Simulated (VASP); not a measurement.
# Li (P6_3/mmc) in VASP: single point with r2SCAN

Aim: the single point of Li with r2SCAN.

All numbers are computed with VASP 6.6.1; they aren't measurements. Logs are shortened: lines on timing, memory, paths and dates and some standing lists are left out, and cuts for length are marked.

## 1. The cell of the first run

It takes space group P6_3/mmc (No. 194, hexagonal). Conventional cell: a = 3.088 Å, b = 3.088 Å, c = 10.158 Å, α = 90.00°, β = 90.00°, γ = 120.00°. Within 4.1 Å of Li (site symmetry -3m) lie 12 Li at 3.09 to 3.10 Å. Within 4.1 Å of Li (site symmetry -6m2) lie 12 Li at 3.09 to 3.10 Å.

## 2. Single point, r2SCAN

POSCAR

```
Li
1.0
    3.0883429032      0.0000000000      0.0000000000
   -1.5441714516      2.6745834098      0.0000000000
    0.0000000000      0.0000000000     10.1581307876
Li
4
Direct
    0.0000000000      0.0000000000      0.0000000000
    0.0000000000      0.0000000000      0.5000000000
    0.3333333333      0.6666666667      0.2500000000
    0.6666666667      0.3333333333      0.7500000000
```

INCAR.step1

```
PREC = Accurate
ENCUT = 520
ISMEAR = 0
SIGMA = 0.1
LREAL = False
LASPH = True
NELM = 80
NBANDS = 14
GGA = PE
ALGO = Normal
EDIFF = 1E-4
LWAVE = True
LCHARG = False
```

INCAR.step2

```
PREC = Accurate
ENCUT = 520
EDIFF = 1E-7
ISMEAR = 0
SIGMA = 0.1
LREAL = False
LASPH = True
NELM = 80
ALGO = Normal
ISIF = 2
LWAVE = False
LCHARG = False
METAGGA = R2SCAN
LMIXTAU = True
NBANDS = 14
ISTART = 1
```

KPOINTS

```
regular mesh
0
Gamma
  18 18 4
```

Potentials or basis: VASP PAW PBE potentials, release 64 (Li_sv).

Launch:

```bash
$ cat potpaw_PBE.64/Li_sv/POTCAR > POTCAR
$ cp INCAR.step1 INCAR
$ mpirun -np 1 vasp_std > vasp.out
$ cp INCAR.step2 INCAR
$ mpirun -np 1 vasp_std > vasp.out
```

OUTCAR:

```text
PREC = Accurate
   ENCUT = 520
   EDIFF = 1E-7
   ISMEAR = 0
   LREAL = False
   LASPH = True
   NELM = 80
   ISIF = 2
   METAGGA = R2SCAN
   ISTART = 1

 ion  position               nearest neighbor table
   1  0.000  0.000  0.000-
   2  0.000  0.000  0.500-
   3  0.333  0.667  0.250-
   4  0.667  0.333  0.750-

  LATTYP: Found a hexagonal cell.
 ALAT       =     3.0883429032
 C/A-ratio  =     3.2891848820

  Lattice vectors:

 A1 = (   3.0883429032,   0.0000000000,   0.0000000000)
 A2 = (  -1.5441714516,   2.6745834098,   0.0000000000)
 A3 = (   0.0000000000,   0.0000000000,  10.1581307876)

Analysis of symmetry for initial positions (statically):
=====================================================================
 Subroutine PRICEL returns:
 Original cell was already a primitive cell.

 Routine SETGRP: Setting up the symmetry group for a
 hexagonal supercell.

 Subroutine GETGRP returns: Found 24 space group operations
 (whereof 12 operations were pure point group operations)
 out of a pool of 24 trial point group operations.

The static configuration has the point symmetry D_3d.
 The point group associated with its full space group is D_6h.

Analysis of symmetry for dynamics (positions and initial velocities):
=====================================================================
 Subroutine PRICEL returns:
 Original cell was already a primitive cell.

 Routine SETGRP: Setting up the symmetry group for a
 hexagonal supercell.

 Subroutine GETGRP returns: Found 24 space group operations
 (whereof 12 operations were pure point group operations)
 out of a pool of 24 trial point group operations.

The dynamic configuration has the point symmetry D_3d.
 The point group associated with its full space group is D_6h.

 Subroutine INISYM returns: Found 24 space group operations
 (whereof 12 operations are pure point group operations),
 and found     1 'primitive' translations

----------------------------------------------------------------------------------------

                                     Primitive cell

  volume of cell :      83.9065

  direct lattice vectors                    reciprocal lattice vectors
     3.088342903  0.000000000  0.000000000     0.323798241  0.186945002  0.000000000
    -1.544171452  2.674583410  0.000000000     0.000000000  0.373890003  0.000000000
     0.000000000  0.000000000 10.158130788     0.000000000  0.000000000  0.098443308

  length of vectors
     3.088342903  3.088342903 10.158130788     0.373890003  0.373890003  0.098443308

  position of ions in fractional coordinates (direct lattice)
     0.000000000  0.000000000  0.000000000
     0.000000000  0.000000000  0.500000000
     0.333333333  0.666666667  0.250000000
     0.666666667  0.333333333  0.750000000

  ion indices of the primitive-cell ions
   primitive index   ion index
                 1           1
                 2           2
                 3           3
                 4           4

----------------------------------------------------------------------------------------

 KPOINTS: regular mesh

Automatic generation of k-mesh.
 Grid dimensions read from file:
 generate k-points for:   18   18    4

 Generating k-lattice:

  Cartesian coordinates                     Fractional coordinates (reciprocal lattice)
     0.017988791  0.010385833  0.000000000     0.055555556  0.000000000  0.000000000
     0.000000000  0.020771667  0.000000000     0.000000000  0.055555556  0.000000000
     0.000000000  0.000000000  0.024610827     0.000000000  0.000000000  0.250000000

  Length of vectors
     0.020771667  0.020771667  0.024610827

  Shift w.r.t. Gamma in fractional coordinates (k-lattice)
     0.000000000  0.000000000  0.000000000

 Subroutine IBZKPT returns following result:
 ===========================================

 Found    111 irreducible k-points:

 Following reciprocal coordinates:
            Coordinates               Weight
  0.000000  0.000000  0.000000      1.000000
  0.055556 -0.000000  0.000000      6.000000
  0.111111 -0.000000  0.000000      6.000000
  0.166667 -0.000000  0.000000      6.000000
  0.222222 -0.000000  0.000000      6.000000
  0.277778 -0.000000  0.000000      6.000000
[... 16 lines left out ...]
  0.333333  0.111111  0.000000     12.000000
  0.388889  0.111111  0.000000     12.000000
 [... further k-points ...]
   k-points           NKPTS =    111   k-points in BZ     NKDIM =    111   number of bands    NBANDS=     14
   number of dos      NEDOS =    301   number of ions     NIONS =      4
   total plane-waves  NPLWV =  46080
   dimension x,y,z NGX =    24 NGY =   24 NGZ =   80
   dimension x,y,z NGXF=    48 NGYF=   48 NGZF=  160
   ions per type =               4
   NGX,Y,Z   is equivalent  to a cutoff of  12.92, 12.92, 13.09 a.u.
   NGXF,Y,Z  is equivalent  to a cutoff of  25.84, 25.84, 26.19 a.u.
 SYSTEM =  unknown system
   PREC   = accura    normal or accurate (medium, high low for compatibility)
   ISTART =      1    job   : 0-new  1-cont  2-samecut
   ICHARG =      0    charge: 1-file 2-atom 10-const
   ISPIN  =      1    spin polarized calculation?
   LNONCOLLINEAR =      F non collinear calculations
   LSORBIT =      F    spin-orbit coupling
   LASPH  =      T    aspherical Exc in radial PAW
   ENCUT  =  520.0 eV  38.22 Ry    6.18 a.u.   5.74  5.74 18.89*2*pi/ulx,y,z
   NELM   =     80;   NELMIN=  2; NELMDL=  0     # of ELM steps
   EDIFF  = 0.1E-06   stopping-criterion for ELM
   LREAL  =      F    real-space projection
   EDIFFG = 0.1E-05   stopping-criterion for IOM
   NSW    =      0    number of steps for IOM
   IBRION =     -1    ionic relax: 0-MD 1-quasi-New 2-CG
   NFREE  =      0    steps in history (QN), initial steepest desc. (CG)
   ISIF   =      2    stress and relaxation
   ISYM   =      2    0-nonsym 1-usesym 2-fastsym
   POTIM  = 0.5000    time-step for ionic-motion
   TEBEG  =    0.0;   TEEND  =   0.0 temperature during run
   PSTRESS=    0.0 pullay stress
   NELECT =      12.0000    total number of electrons
   NUPDOWN=      -1.0000    fix difference up-down
   EMIN   =  10.00;   EMAX   =-10.00  energy-range for DOS
   EFERMI =   0.00;   METHOD = LEGACY
   ISMEAR =     0;   SIGMA  =   0.10  broadening in eV -4-tet -1-fermi 0-gaus
   EFERMI_NEDOS =   21; number of points for ismear=-14 and -15
   IALGO  =     38    algorithm
   IMIX   =      4    mixing-type and parameters
     AMIX     =   0.40;   BMIX     =  1.00
     AMIX_MAG =   1.60;   BMIX_MAG =  1.00
  volume/ion in A,a.u.               =      20.98       141.56
  Fermi-wavevector in a.u.,A,eV,Ry     =   0.856124  1.617840  9.972371  0.732949
  Thomas-Fermi vector in A             =   1.972978
   LORBIT       =      0    0 simple, 1 ext, 2 COOP (PROOUT), +10 PAW based schemes
   METAGGA = R2SCAN    functional components
   LHFCALC =     F    Hartree Fock is set to
   AEXX    =    0.0000 exact exchange contribution
   IVDW    =     0    specifies the selected vdW correction
   LEPSILON=     F    determine dielectric tensor
   LRPA    =     F    only Hartree local field effects (RPA)
 non-spin polarized calculation
 Gauss-broadening in eV      SIGMA  =   0.10
  energy-cutoff  :      520.00
  volume of cell :       83.91
 maximum number of plane-waves:      2280
 NGX is ok and might be reduce to    24
   NGX = 11   NGY = 11   NGZ = 37

 number of electron      11.9999978 magnetization

 Free energy of the ion-electron system (eV)
  ---------------------------------------------------
  ext. energy  EPLUGINS =         0.00000000
  ---------------------------------------------------
  free energy    TOTEN  =        -9.54105464 eV

  energy without entropy =       -9.53117620  energy(sigma->0) =       -9.53611542

 E-fermi :   0.5474     XC(G=0):  -7.3613

 val. band max:        0.5389515584   @ k =   0.1111   0.0556   0.2500
 cond. band min:       0.5574654928   @ k =   0.2222   0.1667   0.2500
 fundamental gap:      0.0185139343
 Fermi energy:         0.5473608176

 k-point     1 :       0.0000    0.0000    0.0000
  band No.  band energies     occupation
      1     -47.5987      2.00000
      2     -47.5936      2.00000
      3     -47.5866      2.00000
      4     -47.5812      2.00000
      5      -3.2777      2.00000
      6      -2.0937      2.00000
      7      -2.0914      2.00000
      8       0.5037      1.46335
      9       3.5304      0.00000
     10       8.8841      0.00000
     11       8.8896      0.00000
     12      14.2074      0.00000
     13      14.2083      0.00000
     14      14.7895      0.00000

 k-point     2 :       0.0556   -0.0000    0.0000
  band No.  band energies     occupation
      1     -47.5983      2.00000
      2     -47.5931      2.00000
      3     -47.5862      2.00000
      4     -47.5810      2.00000
      5      -3.2246      2.00000
      6      -2.0393      2.00000
      7      -2.0368      2.00000
      8       0.5722      0.72560
      9       3.5528      0.00000
     10       8.9123      0.00000
     11       8.9204      0.00000
     12      13.4636      0.00000
     13      13.6555      0.00000
     14      14.5331      0.00000

 k-point     3 :       0.1111   -0.0000    0.0000
  band No.  band energies     occupation
      1     -47.5970      2.00000
      2     -47.5921      2.00000
      3     -47.5852      2.00000
      4     -47.5803      2.00000
      5      -3.0657      2.00000
      6      -1.8764      2.00000
      7      -1.8739      2.00000
      8       0.7781      0.00110
      9       3.6185      0.00000
     10       8.9763      0.00000
     11       8.9997      0.00000
     12      12.0937      0.00000
     13      12.8223      0.00000
     14      13.2725      0.00000
[... 324 lines left out ...]
 k-point    23 :       0.3333    0.1111    0.0000
  band No.  band energies     occupation
      1     -47.5845      2.00000
      2     -47.5831      2.00000
      3     -47.5761      2.00000
      4     -47.5748      2.00000
      5      -0.5367      2.00000
      6       0.5935      0.51383
      7       0.6079      0.39225
      8       3.2202      0.00000
      9       4.0029      0.00000
     10       5.3719      0.00000
     11       5.6385      0.00000
     12       6.5194      0.00000
     13       8.1658      0.00000
     14       9.0052      0.00000

 k-point    24 :       0.3889    0.1111    0.0000
  band No.  band energies     occupation
      1     -47.5830      2.00000
      2     -47.5822      2.00000
      3     -47.5752      2.00000
      4     -47.5744      2.00000
      5       0.1969      2.00000
      6       1.1491      0.00000
      7       1.2101      0.00000
      8       2.4496      0.00000
      9       4.4454      0.00000
     10       4.5082      0.00000
     11       5.2470      0.00000
     12       6.6412      0.00000
     13       7.6022      0.00000
     14       7.6372      0.00000

 [... further k-points ...]
[... 5 lines left out ...]
  --------------------------------------------------------------------------------------
  -------------------------------------------------------------------------------------
  Total       -0.0030952     -0.0030952     -0.0143203      0.0000000      0.0000000      0.0000000
  in kB       -0.0591029     -0.0591029     -0.2734429      0.0000000      0.0000000      0.0000000
  external PRESSURE =      -0.1305496 kB  Pullay stress =       0.0000000 kB

 VOLUME and BASIS-vectors are now :
 -----------------------------------------------------------------------------
  energy-cutoff  :      520.00
  volume of cell :       83.91
      direct lattice vectors                 reciprocal lattice vectors
     3.088342903  0.000000000  0.000000000     0.323798241  0.186945002  0.000000000
    -1.544171452  2.674583410  0.000000000     0.000000000  0.373890003  0.000000000
     0.000000000  0.000000000 10.158130788     0.000000000  0.000000000  0.098443308

 POSITION                                       TOTAL-FORCE (eV/Angst)
 -----------------------------------------------------------------------------------
      0.00000      0.00000      0.00000        -0.000000      0.000000     -0.000000
      0.00000      0.00000      5.07907        -0.000000      0.000000     -0.000000
     -0.00000      1.78306      2.53953         0.000000      0.000000      0.000000
      1.54417      0.89153      7.61860        -0.000000     -0.000000     -0.000000
 -----------------------------------------------------------------------------------
    total drift:                               -0.000000      0.000000     -0.000000

  FREE ENERGIE OF THE ION-ELECTRON SYSTEM (eV)
  ---------------------------------------------------
  free  energy   TOTEN  =        -9.5410546406 eV

  energy  without entropy=       -9.5311761959  energy(sigma->0) =       -9.53611542
```

Run time: 5.8 min. Hardware: 1 thread of Intel Xeon 6975P-C (Granite Rapids), shared host; peak memory 0.26 GiB.

Results:

```
Free energy            : -9.5411 eV
Band gap on the k mesh : zero (band 6 reaches 2.23 eV, above the bottom of band 7 at -2.09 eV)
```

Levels at points of the mesh, in eV from the Fermi level:
```csv
k point,band 4,band 5,band 6,band 7,band 8,band 9
"(0.00, 0.00, 0.00)",-48.13,-3.83,-2.64,-2.64,-0.04,2.98
"(0.50, 0.00, 0.00)",-48.12,-0.03,0.53,0.75,1.36,3.50
"(0.00, 0.00, 0.50)",-48.13,-3.53,-3.53,-1.22,-1.22,4.86
"(0.50, 0.00, 0.50)",-48.12,0.16,0.16,1.12,1.12,3.87
```

Caveat: the cutoff is under 1.25 times the usual one of these potentials, so pressure, stress and relaxed cells hold a basis-set (Pulay) error; the PAW data sets were made with another functional, which shifts forces and pressure a little.
